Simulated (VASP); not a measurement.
# Hf2Si (C2) in VASP: single point with r2SCAN

Aim: the single point of Hf2Si with r2SCAN.

Program: VASP 6.6.1. These are calculated values, not measurements. Logs are shortened: lines on timing, memory, paths and dates and some standing lists are left out, and cuts for length are marked.

### Step 1. The cell of the first run

Symmetry: C2, No. 5, monoclinic system. The conventional cell has a = 5.166 Å, b = 9.264 Å, c = 5.303 Å, α = 90.00°, β = 119.14°, γ = 90.00°. Within 3.7 Å of Hf (site symmetry 1) lie 9 Hf at 2.79 to 3.50 Å and 6 Si at 2.79 to 3.50 Å. Hf (site symmetry 2) has 10 Hf at 2.79 to 3.50 Å and 5 Si at 2.79 to 3.11 Å within 3.7 Å. Within 3.4 Å of Hf (site symmetry 2) lie 4 Si at 2.58 to 2.79 Å and 6 Hf at 2.79 Å. Si (site symmetry 2) has 8 Hf at 2.58 to 2.79 Å and 2 Si at 2.79 Å within 3.4 Å. Si (site symmetry 2) has 13 Hf at 2.79 to 3.50 Å and 2 Si at 2.79 Å within 3.7 Å.

### Step 2. Single point, r2SCAN

The input, POSCAR:

```
Hf2Si
1.0
   -3.2753522240      3.2753522240      2.5828233930
    3.2753522240     -3.2753522240      2.5828233930
    3.2753522240      3.2753522240     -2.5828233930
Hf Si
4 2
Direct
    0.8435136200      0.6564863800      0.5000000000
    0.3435136200      0.8435136200      0.1870272400
    0.1564863800      0.3435136200      0.5000000000
    0.2500000000      0.2500000000      0.0000000000
    0.7500000000      0.7500000000      0.0000000000
    0.6564863800      0.1564863800      0.8129727600
```

The input, INCAR.step1:

```
ALGO = Normal
EDIFF = 1E-4
ENCUT = 520
GGA = PE
ISMEAR = 0
LASPH = T
LCHARG = F
LREAL = F
LUSENCCL = F
LWAVE = T
NBANDS = 33
NELM = 80
PREC = Accurate
SIGMA = 0.1
```

The input, INCAR.step2:

```
ALGO = Normal
EDIFF = 1E-6
ENCUT = 520
ISIF = 2
ISMEAR = 0
ISTART = 1
LASPH = T
LCHARG = T
LELF = T
LMIXTAU = T
LREAL = F
LUSENCCL = F
LVHAR = T
LWAVE = F
METAGGA = R2SCAN
NBANDS = 33
NELM = 80
PREC = Accurate
SIGMA = 0.1
```

The input, KPOINTS:

```
k-points
0
Gamma
  10 10 10
```

Potentials or basis: VASP PAW PBE potentials, release 64 (Hf_pv, Si).

Command:

```bash
> cat potpaw_PBE.64/Hf_pv/POTCAR potpaw_PBE.64/Si/POTCAR > POTCAR
> cp INCAR.step1 INCAR
> mpirun -np 1 vasp_std > vasp.out
> cp INCAR.step2 INCAR
> mpirun -np 1 vasp_std > vasp.out
```

OUTCAR:

```text
EDIFF = 1E-6
   ENCUT = 520
   ISIF = 2
   ISMEAR = 0
   ISTART = 1
   LASPH = T
   LREAL = F
   METAGGA = R2SCAN
   NELM = 80
   PREC = Accurate

 ion  position               nearest neighbor table
   1  0.844  0.656  0.500-   4 2.79   5 2.79   5 2.79   4 2.79   3 2.90   3 3.11   3 3.11   6 3.30
                             2 3.30   6 3.30   2 3.30   6 3.50   2 3.50   2 3.50   6 3.50
   2  0.344  0.844  0.187-   4 2.79   5 2.79   4 2.79   5 2.79   6 2.90   6 3.11   6 3.11   1 3.30
                             3 3.30   3 3.30   1 3.30   1 3.50   3 3.50   1 3.50   3 3.50
   3  0.156  0.344  0.500-   5 2.79   4 2.79   4 2.79   5 2.79   1 2.90   1 3.11   1 3.11   6 3.30
                             2 3.30   6 3.30   2 3.30   6 3.50   2 3.50   6 3.50   2 3.50
   4  0.250  0.250  0.000-   5 2.58   5 2.58   6 2.79   2 2.79   6 2.79   2 2.79   3 2.79   1 2.79
                             1 2.79   3 2.79
   5  0.750  0.750  0.000-   4 2.58   4 2.58   6 2.79   2 2.79   6 2.79   2 2.79   1 2.79   1 2.79
                             3 2.79   3 2.79
   6  0.656  0.156  0.813-   4 2.79   5 2.79   4 2.79   5 2.79   2 2.90   2 3.11   2 3.11   1 3.30
                             3 3.30   3 3.30   1 3.30   1 3.50   3 3.50   1 3.50   3 3.50

  LATTYP: Found a body centered tetragonal cell.
 ALAT       =     6.5507044480
 C/A-ratio  =     0.7885635548

  Lattice vectors:

 A1 = (  -3.2753522240,   3.2753522240,   2.5828233930)
 A2 = (   3.2753522240,  -3.2753522240,   2.5828233930)
 A3 = (   3.2753522240,   3.2753522240,  -2.5828233930)

Analysis of symmetry for initial positions (statically):
=====================================================================
 Subroutine PRICEL returns:
 Original cell was already a primitive cell.

 Routine SETGRP: Setting up the symmetry group for a
 body centered tetragonal supercell.

 Subroutine GETGRP returns: Found  2 space group operations
 (whereof  1 operations were pure point group operations)
 out of a pool of 16 trial point group operations.

The static configuration has the point symmetry C_1 .
 The point group associated with its full space group is C_2 .

Analysis of symmetry for dynamics (positions and initial velocities):
=====================================================================
 Subroutine PRICEL returns:
 Original cell was already a primitive cell.

 Routine SETGRP: Setting up the symmetry group for a
 body centered tetragonal supercell.

 Subroutine GETGRP returns: Found  2 space group operations
 (whereof  1 operations were pure point group operations)
 out of a pool of 16 trial point group operations.

The dynamic configuration has the point symmetry C_1 .
 The point group associated with its full space group is C_2 .

 Subroutine INISYM returns: Found  2 space group operations
 (whereof  1 operations are pure point group operations),
 and found     1 'primitive' translations

----------------------------------------------------------------------------------------

                                     Primitive cell

  volume of cell :     110.8334

  direct lattice vectors                    reciprocal lattice vectors
    -3.275352224  3.275352224  2.582823393     0.000000000  0.152655338  0.193586600
     3.275352224 -3.275352224  2.582823393     0.152655338  0.000000000  0.193586600
     3.275352224  3.275352224 -2.582823393     0.152655338  0.152655338  0.000000000

  length of vectors
     5.303474433  5.303474433  5.303474433     0.246534833  0.246534833  0.215887249

  position of ions in fractional coordinates (direct lattice)
     0.843513620  0.656486380  0.500000000
     0.343513620  0.843513620  0.187027240
     0.156486380  0.343513620  0.500000000
     0.250000000  0.250000000  0.000000000
     0.750000000  0.750000000  0.000000000
     0.656486380  0.156486380  0.812972760

  ion indices of the primitive-cell ions
   primitive index   ion index
                 1           1
                 2           2
                 3           3
                 4           4
                 5           5
                 6           6

----------------------------------------------------------------------------------------

 KPOINTS: k-points

Automatic generation of k-mesh.
 Grid dimensions read from file:
 generate k-points for:   10   10   10

 Generating k-lattice:

  Cartesian coordinates                     Fractional coordinates (reciprocal lattice)
     0.000000000  0.015265534  0.019358660     0.100000000 -0.000000000  0.000000000
     0.015265534  0.000000000  0.019358660    -0.000000000  0.100000000  0.000000000
     0.015265534  0.015265534  0.000000000     0.000000000  0.000000000  0.100000000

  Length of vectors
     0.024653483  0.024653483  0.021588725

  Shift w.r.t. Gamma in fractional coordinates (k-lattice)
     0.000000000  0.000000000  0.000000000

 Subroutine IBZKPT returns following result:
 ===========================================

 Found    282 irreducible k-points:

 Following reciprocal coordinates:
            Coordinates               Weight
  0.000000  0.000000  0.000000      1.000000
  0.100000  0.000000  0.000000      4.000000
  0.000000  0.100000 -0.100000      4.000000
  0.200000  0.000000  0.000000      4.000000
  0.000000  0.200000 -0.200000      4.000000
  0.300000  0.000000  0.000000      4.000000
[... 16 lines left out ...]
  0.400000  0.100000  0.000000      4.000000
  0.500000  0.000000 -0.400000      4.000000
 [... further k-points ...]
   k-points           NKPTS =    282   k-points in BZ     NKDIM =    282   number of bands    NBANDS=     33
   number of dos      NEDOS =    301   number of ions     NIONS =      6
   total plane-waves  NPLWV =  64000
   dimension x,y,z NGX =    40 NGY =   40 NGZ =   40
   dimension x,y,z NGXF=    80 NGYF=   80 NGZF=   80
   ions per type =               4   2
   NGX,Y,Z   is equivalent  to a cutoff of  12.54, 12.54, 12.54 a.u.
   NGXF,Y,Z  is equivalent  to a cutoff of  25.08, 25.08, 25.08 a.u.
 SYSTEM =  unknown system
   PREC   = accura    normal or accurate (medium, high low for compatibility)
   ISTART =      1    job   : 0-new  1-cont  2-samecut
   ICHARG =      0    charge: 1-file 2-atom 10-const
   ISPIN  =      1    spin polarized calculation?
   LNONCOLLINEAR =      F non collinear calculations
   LSORBIT =      F    spin-orbit coupling
   LASPH  =      T    aspherical Exc in radial PAW
   ENCUT  =  520.0 eV  38.22 Ry    6.18 a.u.   9.86  9.86  9.86*2*pi/ulx,y,z
   NELM   =     80;   NELMIN=  2; NELMDL=  0     # of ELM steps
   EDIFF  = 0.1E-05   stopping-criterion for ELM
   LREAL  =      F    real-space projection
   EDIFFG = 0.1E-04   stopping-criterion for IOM
   NSW    =      0    number of steps for IOM
   IBRION =     -1    ionic relax: 0-MD 1-quasi-New 2-CG
   NFREE  =      0    steps in history (QN), initial steepest desc. (CG)
   ISIF   =      2    stress and relaxation
   ISYM   =      2    0-nonsym 1-usesym 2-fastsym
   POTIM  = 0.5000    time-step for ionic-motion
   TEBEG  =    0.0;   TEEND  =   0.0 temperature during run
   PSTRESS=    0.0 pullay stress
   NELECT =      48.0000    total number of electrons
   NUPDOWN=      -1.0000    fix difference up-down
   EMIN   =  10.00;   EMAX   =-10.00  energy-range for DOS
   EFERMI =   0.00;   METHOD = LEGACY
   ISMEAR =     0;   SIGMA  =   0.10  broadening in eV -4-tet -1-fermi 0-gaus
   EFERMI_NEDOS =   21; number of points for ismear=-14 and -15
   IALGO  =     38    algorithm
   IMIX   =      4    mixing-type and parameters
     AMIX     =   0.40;   BMIX     =  1.00
     AMIX_MAG =   1.60;   BMIX_MAG =  1.00
  volume/ion in A,a.u.               =      18.47       124.66
  Fermi-wavevector in a.u.,A,eV,Ry     =   1.238602  2.340618 20.873162  1.534134
  Thomas-Fermi vector in A             =   2.373120
   LORBIT       =      0    0 simple, 1 ext, 2 COOP (PROOUT), +10 PAW based schemes
   METAGGA = R2SCAN    functional components
   LHFCALC =     F    Hartree Fock is set to
   AEXX    =    0.0000 exact exchange contribution
   IVDW    =     0    specifies the selected vdW correction
   LEPSILON=     F    determine dielectric tensor
   LRPA    =     F    only Hartree local field effects (RPA)
 non-spin polarized calculation
 Gauss-broadening in eV      SIGMA  =   0.10
  energy-cutoff  :      520.00
  volume of cell :      110.83
 maximum number of plane-waves:      3018
   NGX = 19   NGY = 19   NGZ = 19

 number of electron      48.0000004 magnetization

 Free energy of the ion-electron system (eV)
  ---------------------------------------------------
  ext. energy  EPLUGINS =         0.00000000
  ---------------------------------------------------
  free energy    TOTEN  =      -198.08293061 eV

  energy without entropy =     -198.06193319  energy(sigma->0) =     -198.07243190

 E-fermi :   6.4828     XC(G=0): -12.3777

 val. band max:        6.4817852038   @ k =  -0.2000   0.0000   0.4000
 cond. band min:       6.4837733607   @ k =   0.4000   0.0000  -0.2000
 fundamental gap:      0.0019881569
 Fermi energy:         6.4827518181

 k-point     1 :       0.0000    0.0000    0.0000
  band No.  band energies     occupation
      1     -25.7037      2.00000
      2     -25.5886      2.00000
      3     -25.4381      2.00000
      4     -25.3111      2.00000
      5     -25.2566      2.00000
      6     -25.1914      2.00000
[... 25 lines left out ...]
     32      10.0161      0.00000
     33      10.3664      0.00000

 k-point     2 :       0.1000    0.0000    0.0000
  band No.  band energies     occupation
      1     -25.6965      2.00000
      2     -25.5895      2.00000
      3     -25.4349      2.00000
      4     -25.3108      2.00000
      5     -25.2562      2.00000
      6     -25.1906      2.00000
[... 25 lines left out ...]
     32       9.9517      0.00000
     33      10.2624      0.00000
[... 754 lines left out ...]
     32       9.8770      0.00000
     33      10.3064      0.00000

 k-point    24 :       0.5000    0.0000   -0.4000
  band No.  band energies     occupation
      1     -25.6816      2.00000
      2     -25.5516      2.00000
      3     -25.3823      2.00000
      4     -25.2876      2.00000
      5     -25.2069      2.00000
      6     -25.1381      2.00000
[... 25 lines left out ...]
     32       9.8041      0.00000
     33      10.4477      0.00000

 [... further k-points ...]

------------------------ aborting loop because EDIFF is reached ----------------------------------------

  FORCE on cell =-STRESS in cart. coord.  units (eV):
  Direction    XX          YY          ZZ          XY          YZ          ZX
  --------------------------------------------------------------------------------------
  -------------------------------------------------------------------------------------
  Total        3.8498474      3.8498474      5.9498570     -1.6406157     -1.9143339      1.9143610
  in kB       55.6523335     55.6523335     86.0094935    -23.7162881    -27.6730834     27.6734752
  external PRESSURE =      65.7713868 kB  Pullay stress =       0.0000000 kB

 VOLUME and BASIS-vectors are now :
 -----------------------------------------------------------------------------
  energy-cutoff  :      520.00
  volume of cell :      110.83
      direct lattice vectors                 reciprocal lattice vectors
    -3.275352224  3.275352224  2.582823393     0.000000000  0.152655338  0.193586600
     3.275352224 -3.275352224  2.582823393     0.152655338  0.000000000  0.193586600
     3.275352224  3.275352224 -2.582823393     0.152655338  0.152655338  0.000000000

 POSITION                                       TOTAL-FORCE (eV/Angst)
 -----------------------------------------------------------------------------------
      1.02510      2.25026      2.58282        -0.259474      0.220986     -0.198496
      2.25026     -1.02510      2.58282         0.510162      0.510162     -0.000000
      2.25026      1.02510      0.00000         0.220986     -0.259474      0.198496
      0.00000      0.00000      1.29141        -0.822929     -0.822929     -0.000000
      0.00000      0.00000      3.87424         0.068974      0.068974      0.000000
      1.02510      4.30045     -0.00000         0.282282      0.282282      0.000000
 -----------------------------------------------------------------------------------
    total drift:                               -0.000075     -0.000087      0.000003

  FREE ENERGIE OF THE ION-ELECTRON SYSTEM (eV)
  ---------------------------------------------------
  free  energy   TOTEN  =      -198.0829306098 eV

  energy  without entropy=     -198.0619331871  energy(sigma->0) =     -198.07243190
```

Run time: 25 min. Hardware: 1 × NVIDIA H100 80GB with 1 thread of AMD EPYC 7R13 (Zen 3), shared host; peak memory 1.9 GiB.

What came out:

* Free energy: -198.0829 eV
* Pressure: 6.6 GPa
* Largest force: 1.164 eV/Å
* Band gap on the k mesh: zero (bands 24 and 25 overlap by 0.56 eV)

Forces in eV/Å, atoms in the order of the input:
```
Hf  -0.259  0.221 -0.198
Hf   0.510  0.510  0.000
Hf   0.221 -0.259  0.198
Hf  -0.823 -0.823  0.000
Si   0.069  0.069  0.000
Si   0.282  0.282  0.000
```

Levels at points of the mesh, in eV from the Fermi level:
```tsv
k point	band 21	band 22	band 23	band 24	band 25	band 26	band 27	band 28
(0.00, 0.00, 0.00)	-1.94	-1.51	-0.69	-0.35	0.56	0.79	1.07	1.52
(0.50, 0.00, 0.00)	-1.96	-1.34	-0.46	0.00	0.59	0.76	1.02	1.24
(0.00, 0.50, 0.50)	-1.52	-1.03	-0.80	-0.16	0.09	0.64	1.46	2.20
(0.50, 0.50, 0.00)	-1.56	-1.34	-0.95	-0.14	0.45	0.46	0.92	1.45
(0.00, 0.00, 0.50)	-1.78	-1.30	-0.37	-0.11	0.06	0.47	1.09	1.24
(0.50, 0.50, 0.50)	-1.49	-1.16	-0.73	-0.62	-0.17	0.05	1.04	1.65
```

Caveat: the cell stands under pressure; the PAW data sets were made with another functional, which shifts forces and pressure a little; spin-orbit coupling is left out, which moves the levels of the heavy elements.
